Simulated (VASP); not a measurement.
Input of a VASP 6.6.1 run:

Contents of INCAR:

```
ALGO = Normal ; EDIFF = 1E-6
ENCUT = 600 ; GGA = PE
GGA_COMPAT = F ; ISIF = 2
ISMEAR = 0 ; LASPH = T
LCHARG = F ; LREAL = F
LWAVE = F ; NBANDS = 37
NELM = 120 ; PREC = Accurate
SIGMA = 0.1
```

The input KPOINTS:

```
k-points
0
Gamma
  10 10 6
```

The input POSCAR:

```
Hf4ScN
1.0
    3.9933863970      0.0000000000      0.0000000000
    0.0000000000      3.9933863970      0.0000000000
    0.0000000000      0.0000000000      7.5109795364
Hf Sc N
4 1 1
Direct
    0.0000000000      0.5000000000      0.1994122248
    0.5000000000      0.0000000000      0.8005877752
    0.0000000000      0.5000000000      0.8005877752
    0.5000000000      0.0000000000      0.1994122248
    0.5000000000      0.5000000000      0.5000000000
    0.0000000000      0.0000000000      0.5000000000
```

Potentials or basis: VASP PAW PBE potentials, release 64 (Hf_pv, Sc_sv, N).

Launch:

```console
$ cat potpaw_PBE.64/Hf_pv/POTCAR potpaw_PBE.64/Sc_sv/POTCAR potpaw_PBE.64/N/POTCAR > POTCAR
$ mpirun -np 1 vasp_std > vasp.out
```

Problem. What does it give for the band gap on the k mesh?

Solution. Zero (bands 28 and 29 overlap by 1.83 eV).

Problem. What does it give for the pressure?

Solution. -0.3 GPa.

Problem. Predict the largest force.

Solution. 0.006 eV/Å.

Forces in eV/Å, atoms in the order of the input:
```
Hf   0.000  0.000  0.006
Hf   0.000  0.000 -0.006
Hf   0.000  0.000 -0.006
Hf   0.000  0.000  0.006
Sc   0.000  0.000  0.000
N    0.000  0.000  0.000
```

Caveat: spin-orbit coupling is left out, which moves the levels of the heavy elements.

The PBE single point behind this (6 atoms in its input) took 14 min on one MPI rank of Intel Xeon 8259CL. The host was shared with other jobs.
